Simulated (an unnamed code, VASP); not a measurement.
One calculation of Fe3Co, two programs

The input INCAR:

```
PREC = Accurate ; ENCUT = 600
EDIFF = 1E-6 ; ISMEAR = 0
SIGMA = 0.1 ; LREAL = F
LASPH = T ; NELM = 200
ALGO = Normal ; ISIF = 2
LWAVE = F ; LCHARG = F
ISPIN = 2 ; MAGMOM = 2.6 2.87 2.87 1.99
LORBIT = 11 ; LMAXMIX = 4
GGA = PS ; NBANDS = 28
GGA_COMPAT = F
```

KPOINTS

```
regular mesh
0
Gamma
  8 8 12
```

The input POSCAR:

```
Fe3Co
1.0
    4.0235794450      0.0000000000      0.0000000000
    0.0000000000      4.0235794450      0.0000000000
    0.0000000000      0.0000000000      2.8277051700
Fe Co
3 1
Direct
    0.5000000000      0.5000000000      0.0000000000
    0.5000000000      0.0000000000      0.5000000000
    0.0000000000      0.5000000000      0.5000000000
    0.0000000000      0.0000000000      0.0000000000
```

Input for the unnamed code:

```yaml
crystal:
  lattice:
    - [4.023579445, 0.0, 0.0]
    - [0.0, 4.023579445, 0.0]
    - [0.0, 0.0, 2.82770517]
  atoms:
    - { symbol: Fe, position: [0.5, 0.5, 0.0], spin: 2.6 }
    - { symbol: Fe, position: [0.5, 0.0, 0.5], spin: 2.87 }
    - { symbol: Fe, position: [0.0, 0.5, 0.5], spin: 2.87 }
    - { symbol: Co, position: [0.0, 0.0, 0.0], spin: 1.99 }
basis:
  ecutwfc: 420
kpoints:
  mp_grid: { grid: [8, 8, 12] }
hamiltonian:
  xc: pbesol
scf:
  occupations: { method: gaussian, width: 0.1 }
output:
  forces: true
  stress: true
  eigenvalues: true
  populations: true
magnetization:
  spin_polarized: true
```

Alike in both runs: task single point; functional PBEsol; k mesh 8 × 8 × 12; occupations gaussian, width 0.1 eV; collinear spin.

|  | VASP | unnamed code |
| --- | --- | --- |
| version | VASP 6.6.1 | unnamed code |
| potentials or method | VASP PAW PBE potentials, release 64 (Fe, Co) | scalar-relativistic, plane waves, PAW |
| plane-wave cutoff (eV) | 600 | 420 |
| valence electrons in the cell | 33 | 65 |

The unnamed code gave:

| Property | Result |
| --- | --- |
| gap on the k mesh at the Fermi level (eV) | none |
| pressure (GPa) | -7.8 |
| net moment per atom (μB) | 2.30 |
| size of the moment on the site where the two differ most (μB) | 1.81 |

Question: What did VASP give for the same quantities?

Answer: gap on the k mesh at the Fermi level (eV): none; pressure (GPa): -8.0; net moment per atom (μB): 2.31; size of the moment on the site where the two differ most (μB): 1.73.

VASP's potentials were made for PBE, not for PBEsol. Site moments also hang on the region over which each program counts them. A gap of «none» marks a metal or a gap that the smearing closes. VASP's potentials hold 33 valence electrons a cell and the unnamed code's 65, so a difference there can come from the potentials and not from the codes.

Time and hardware:

- unnamed code: 51 s of wall time on 1 thread of a virtual AMD Turin (Zen 5), started by `dft run input.yaml --threads 1 --pin off --max-ram 2560MiB --backend cpu --events-out ev --progress --plain --runs-dir out`.

Each run was timed once on a host shared with other jobs, which can slow it. A time includes anything else that the run computed. The unnamed code was a development build. These times show the scale of the cost.
